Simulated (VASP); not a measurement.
**Dy: single point with PBEsol**

Crystal: Dy.

```xyz
1
Lattice="-1.9792 1.9792 1.9792 1.9792 -1.9792 1.9792 1.9792 1.9792 -1.9792" Properties=species:S:1:pos:R:3 pbc="T T T"
Dy    0.0000    0.0000    0.0000
```

This isn't the form of Dy at room conditions, which is hcp.

```json
{
  "Program": "VASP 6.6.1",
  "Task": "single point",
  "Functional": "PBEsol",
  "Potentials or basis": "VASP PAW PBE potentials, release 64 (Dy)",
  "Cutoff": "600 eV",
  "k mesh": "7 × 7 × 7",
  "Occupations": "fermi-dirac, width 0.1 eV",
  "Spin": "collinear spin, ferromagnetic start",
  "Starting moments": "[3.5] μB",
  "Dipole correction": "no",
  "Further INCAR settings": "ALGO = Normal; EDIFF = 1e-06; NBANDS = 20"
}
```

The pressure is -0.3 GPa and the net moment is 4.66 μB per cell. The site moments are Dy +4.56 μB and the valence electrons inside the program's atomic spheres are Dy 17.77.

Levels at points of the mesh, in eV from the Fermi level:
Spin up:
```tsv
k point	band 9	band 10	band 11	band 12	band 13	band 14	band 15	band 16
(0.00, 0.00, 0.00)	-3.38	-2.97	-2.97	-2.97	1.99	1.99	1.99	4.19
```
Spin down:
```csv
k point,band 5,band 6,band 7,band 8,band 9,band 10,band 11,band 12
"(0.00, 0.00, 0.00)",-4.97,-0.32,-0.32,-0.32,0.58,0.58,0.58,0.96
```

It took 62 s on 1 thread of Intel Xeon 8481C, with other jobs on the host, peak memory 0.2 GiB.

Caveat: the magnetic or orbital state may not be the lowest; the PAW data sets were made with another functional, which shifts forces and pressure a little; spin-orbit coupling is left out, which moves the levels of the heavy elements; semilocal functionals describe open f shells poorly, which spoils levels, moments and volumes. The state reached can hang on the start; a lower one may exist.
